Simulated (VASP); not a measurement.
# LiH (Fm-3m) in VASP: settings compared, part 2 of 2

VASP 6.6.1. The steps go on from the part before.

### Step 5. Single point, HSE06

POSCAR

```
LiH
1.0
    0.0000000000      1.9984726920      1.9984726920
    1.9984726920      0.0000000000      1.9984726920
    1.9984726920      1.9984726920      0.0000000000
Li H
1 1
Direct
    0.0000000000      0.0000000000      0.0000000000
    0.5000000000      0.5000000000      0.5000000000
```

INCAR.step1

```
PREC = Accurate ; ENCUT = 650
EDIFF = 1E-5 ; ISMEAR = 0
SIGMA = 0.01 ; LREAL = False
LASPH = True ; NELM = 120
ALGO = Normal ; ISIF = 2
LWAVE = True ; LCHARG = False
GGA = PE ; NBANDS = 9
GGA_COMPAT = False
```

INCAR.step2

```
PREC = Accurate ; ENCUT = 650
EDIFF = 1E-6 ; ISMEAR = 0
SIGMA = 0.01 ; LREAL = False
LASPH = True ; NELM = 120
ALGO = Normal ; ISIF = 2
LWAVE = False ; LCHARG = False
GGA = PE ; LHFCALC = True
HFSCREEN = 0.2079 ; PRECFOCK = Normal
ISTART = 1 ; NBANDS = 9
GGA_COMPAT = False
```

KPOINTS

```
Automatic mesh
0
Gamma
  6 6 6
```

Potentials or basis: VASP PAW PBE potentials, release 64 (Li_sv, H).

The run is started by

```console
> cat potpaw_PBE.64/Li_sv/POTCAR potpaw_PBE.64/H/POTCAR > POTCAR
> cp INCAR.step1 INCAR
> mpirun -np 1 vasp_std > vasp.out
> cp INCAR.step2 INCAR
> mpirun -np 1 vasp_std > vasp.out
```

OUTCAR:

```text
PREC = Accurate
   ENCUT = 650
   EDIFF = 1E-6
   ISMEAR = 0
   LREAL = False
   LASPH = True
   NELM = 120
   ISIF = 2
   GGA = PE
   LHFCALC = True
   HFSCREEN = 0.2079
   PRECFOCK = Normal
   ISTART = 1

 ion  position               nearest neighbor table
   1  0.000  0.000  0.000-
   2  0.500  0.500  0.500-

  LATTYP: Found a face centered cubic cell.
 ALAT       =     3.9969453840

  Lattice vectors:

 A1 = (   0.0000000000,   1.9984726920,   1.9984726920)
 A2 = (   1.9984726920,   0.0000000000,   1.9984726920)
 A3 = (   1.9984726920,   1.9984726920,   0.0000000000)

Analysis of symmetry for initial positions (statically):
=====================================================================
 Subroutine PRICEL returns:
 Original cell was already a primitive cell.

 Routine SETGRP: Setting up the symmetry group for a
 face centered cubic supercell.

 Subroutine GETGRP returns: Found 48 space group operations
 (whereof 48 operations were pure point group operations)
 out of a pool of 48 trial point group operations.

The static configuration has the point symmetry O_h .

Analysis of symmetry for dynamics (positions and initial velocities):
=====================================================================
 Subroutine PRICEL returns:
 Original cell was already a primitive cell.

 Routine SETGRP: Setting up the symmetry group for a
 face centered cubic supercell.

 Subroutine GETGRP returns: Found 48 space group operations
 (whereof 48 operations were pure point group operations)
 out of a pool of 48 trial point group operations.

The dynamic configuration has the point symmetry O_h .

 Subroutine INISYM returns: Found 48 space group operations
 (whereof 48 operations are pure point group operations),
 and found     1 'primitive' translations

----------------------------------------------------------------------------------------

                                     Primitive cell

  volume of cell :      15.9634

  direct lattice vectors                    reciprocal lattice vectors
     0.000000000  1.998472692  1.998472692    -0.250191059  0.250191059  0.250191059
     1.998472692  0.000000000  1.998472692     0.250191059 -0.250191059  0.250191059
     1.998472692  1.998472692  0.000000000     0.250191059  0.250191059 -0.250191059

  length of vectors
     2.826267185  2.826267185  2.826267185     0.433343626  0.433343626  0.433343626

  position of ions in fractional coordinates (direct lattice)
     0.000000000  0.000000000  0.000000000
     0.500000000  0.500000000  0.500000000

  ion indices of the primitive-cell ions
   primitive index   ion index
                 1           1
                 2           2

----------------------------------------------------------------------------------------

 KPOINTS: Automatic mesh

Automatic generation of k-mesh.
[... 27 lines left out ...]
  0.166667  0.166667  0.000000      6.000000
  0.333333  0.166667  0.000000     24.000000
[... 8 lines left out ...]
 -0.333333  0.333333  0.166667     24.000000
 -0.333333  0.500000  0.166667     12.000000
   k-points           NKPTS =     16   k-points in BZ     NKDIM =    216   number of bands    NBANDS=      9
   number of dos      NEDOS =    301   number of ions     NIONS =      2
   total plane-waves  NPLWV =  13824
   dimension x,y,z NGX =    24 NGY =   24 NGZ =   24
   dimension x,y,z NGXF=    48 NGYF=   48 NGZF=   48
   ions per type =               1   1
   NGX,Y,Z   is equivalent  to a cutoff of  14.12, 14.12, 14.12 a.u.
   NGXF,Y,Z  is equivalent  to a cutoff of  28.23, 28.23, 28.23 a.u.
 SYSTEM =  unknown system
   PREC   = accura    normal or accurate (medium, high low for compatibility)
   ISTART =      1    job   : 0-new  1-cont  2-samecut
   ICHARG =      0    charge: 1-file 2-atom 10-const
   ISPIN  =      1    spin polarized calculation?
   LNONCOLLINEAR =      F non collinear calculations
   LSORBIT =      F    spin-orbit coupling
   LASPH  =      T    aspherical Exc in radial PAW
   ENCUT  =  650.0 eV  47.77 Ry    6.91 a.u.   5.88  5.88  5.88*2*pi/ulx,y,z
   NELM   =    120;   NELMIN=  2; NELMDL=  0     # of ELM steps
   EDIFF  = 0.1E-05   stopping-criterion for ELM
   LREAL  =      F    real-space projection
   EDIFFG = 0.1E-04   stopping-criterion for IOM
   NSW    =      0    number of steps for IOM
   IBRION =     -1    ionic relax: 0-MD 1-quasi-New 2-CG
   NFREE  =      0    steps in history (QN), initial steepest desc. (CG)
   ISIF   =      2    stress and relaxation
   ISYM   =      3    0-nonsym 1-usesym 2-fastsym
   POTIM  = 0.5000    time-step for ionic-motion
   TEBEG  =    0.0;   TEEND  =   0.0 temperature during run
   PSTRESS=    0.0 pullay stress
   NELECT =       4.0000    total number of electrons
   NUPDOWN=      -1.0000    fix difference up-down
   EMIN   =  10.00;   EMAX   =-10.00  energy-range for DOS
   EFERMI =   0.00;   METHOD = LEGACY
   ISMEAR =     0;   SIGMA  =   0.01  broadening in eV -4-tet -1-fermi 0-gaus
   EFERMI_NEDOS =   21; number of points for ismear=-14 and -15
   IALGO  =     38    algorithm
   IMIX   =      1    mixing-type and parameters
     AMIX     =   0.40;   BMIX     =  1.00
     AMIX_MAG =   1.60;   BMIX_MAG =  1.00
  volume/ion in A,a.u.               =       7.98        53.86
  Fermi-wavevector in a.u.,A,eV,Ry     =   1.032096  1.950378 14.493217  1.065221
  Thomas-Fermi vector in A             =   2.166276
   LORBIT       =      0    0 simple, 1 ext, 2 COOP (PROOUT), +10 PAW based schemes
   GGA     = PE    functional components
   LHFCALC =     T    Hartree Fock is set to
   PRECFOCK=normal    Normal, Fast or Accurate (Low or Medium for compatibility)
   ENCUT4O =  -1.0   cutoff for four orbital integrals eV
   NKREDX  =     1    reduce k-point grid by
   NKREDY  =     1    reduce k-point grid by
   NKREDZ  =     1    reduce k-point grid by
   AEXX    =    0.2500 exact exchange contribution
   HFSCREEN=    0.2079 screening length (either q_TF or 0.3 A-1)
   HFSCREENC=   0.2079 screening length for correlation (either q_TF or 0.3 A-1)
   ENCUTFOCK=  -1.0 apply spherical cutoff to Coloumb kernel
   IVDW    =     0    specifies the selected vdW correction
   LEPSILON=     F    determine dielectric tensor
   LRPA    =     F    only Hartree local field effects (RPA)
 non-spin polarized calculation
 Gauss-broadening in eV      SIGMA  =   0.01
  energy-cutoff  :      650.00
  volume of cell :       15.96
 maximum number of plane-waves:       620
  NGX = 18; NGY = 18; NGZ = 18

 number of electron       3.9999996 magnetization

 Free energy of the ion-electron system (eV)
  ---------------------------------------------------
  ext. energy  EPLUGINS =         0.00000000
  ---------------------------------------------------
  free energy    TOTEN  =        -6.78679240 eV

  energy without entropy =       -6.78679240  energy(sigma->0) =       -6.78679240

 E-fermi :  -0.4505     XC(G=0):  -7.1460

 val. band max:       -0.5630067573   @ k =   0.5000   0.5000   0.0000
 cond. band min:       3.4048352745   @ k =   0.5000   0.5000   0.0000
 fundamental gap:      3.9678420318
 Fermi energy:        -0.4505085244

 k-point     1 :       0.0000    0.0000    0.0000
  band No.  band energies     occupation
      1     -47.8374      2.00000
      2      -6.6752      2.00000
      3      17.4937      0.00000
      4      18.9934      0.00000
      5      18.9934      0.00000
      6      18.9934      0.00000
      7      23.6207      0.00000
      8      23.6207      0.00000
      9      23.6207      0.00000
[... 169 lines left out ...]
 k-point    16 :      -0.3333    0.5000    0.1667
  band No.  band energies     occupation
      1     -47.7703      2.00000
      2      -0.7476      2.00000
      3       4.4894      0.00000
      4       7.6691      0.00000
      5      12.4131      0.00000
      6      18.7167      0.00000
      7      20.7913      0.00000
      8      30.0040      0.00000
      9      30.5555      0.00000

------------------------ aborting loop because EDIFF is reached ----------------------------------------

  FORCE on cell =-STRESS in cart. coord.  units (eV):
  Direction    XX          YY          ZZ          XY          YZ          ZX
  --------------------------------------------------------------------------------------
  -------------------------------------------------------------------------------------
  Total       -0.0547958     -0.0547958     -0.0547958     -0.0000000      0.0000000     -0.0000000
  in kB       -5.4996245     -5.4996245     -5.4996245     -0.0000000      0.0000000     -0.0000000
  external PRESSURE =      -5.4996245 kB  Pullay stress =       0.0000000 kB

 VOLUME and BASIS-vectors are now :
 -----------------------------------------------------------------------------
  energy-cutoff  :      650.00
  volume of cell :       15.96
      direct lattice vectors                 reciprocal lattice vectors
     0.000000000  1.998472692  1.998472692    -0.250191059  0.250191059  0.250191059
     1.998472692  0.000000000  1.998472692     0.250191059 -0.250191059  0.250191059
     1.998472692  1.998472692  0.000000000     0.250191059  0.250191059 -0.250191059

 POSITION                                       TOTAL-FORCE (eV/Angst)
 -----------------------------------------------------------------------------------
      0.00000      0.00000      0.00000        -0.000000      0.000000     -0.000000
      1.99847      1.99847      1.99847         0.000000     -0.000000      0.000000
 -----------------------------------------------------------------------------------
    total drift:                               -0.000000     -0.000000     -0.000000

  FREE ENERGIE OF THE ION-ELECTRON SYSTEM (eV)
  ---------------------------------------------------
  free  energy   TOTEN  =        -6.7867923971 eV

  energy  without entropy=       -6.7867923971  energy(sigma->0) =       -6.78679240
```

Run time: 72 s. Hardware: 1 thread of AMD EPYC 7R13 (Zen 3), shared host; peak memory 0.21 GiB.

Results:

```yaml
Free_energy: -6.7868 eV
Pressure: -0.5 GPa
Band_gap_on_the_k_mesh: 3.97 eV
```

Caveat: the k points lie up to 0.45 Å⁻¹ apart; the PAW data sets were made with another functional, which shifts forces and pressure a little. A k mesh can miss the band edges.

### Step 6. Overview

```tsv
level	k mesh	cutoff (eV)	grid for exact exchange (PRECFOCK)	share of exact exchange	screening parameter	gap on the mesh (eV)	pressure (GPa)
PBEsol	4 × 4 × 4	750	-	-	-	2.73	-0.1
PBEsol	6 × 6 × 6	750	-	-	-	2.74	-0.5
r2SCAN	8 × 8 × 8	830	-	-	-	3.57	0.2
HSE06	6 × 6 × 6	650	Normal	0.25	0.2079 1/Å	3.97	-0.5
```

Alike in all rows: task single point; potentials or basis VASP PAW PBE potentials, release 64 (Li_sv, H); no spin polarisation; cell as given; smearing gaussian 0.01 eV.

Caveats: some runs use coarse meshes; the PAW data sets were made with another functional, which shifts forces and pressure a little.

Total energies depend on the potentials used, so only differences within one code and one set of settings carry meaning.
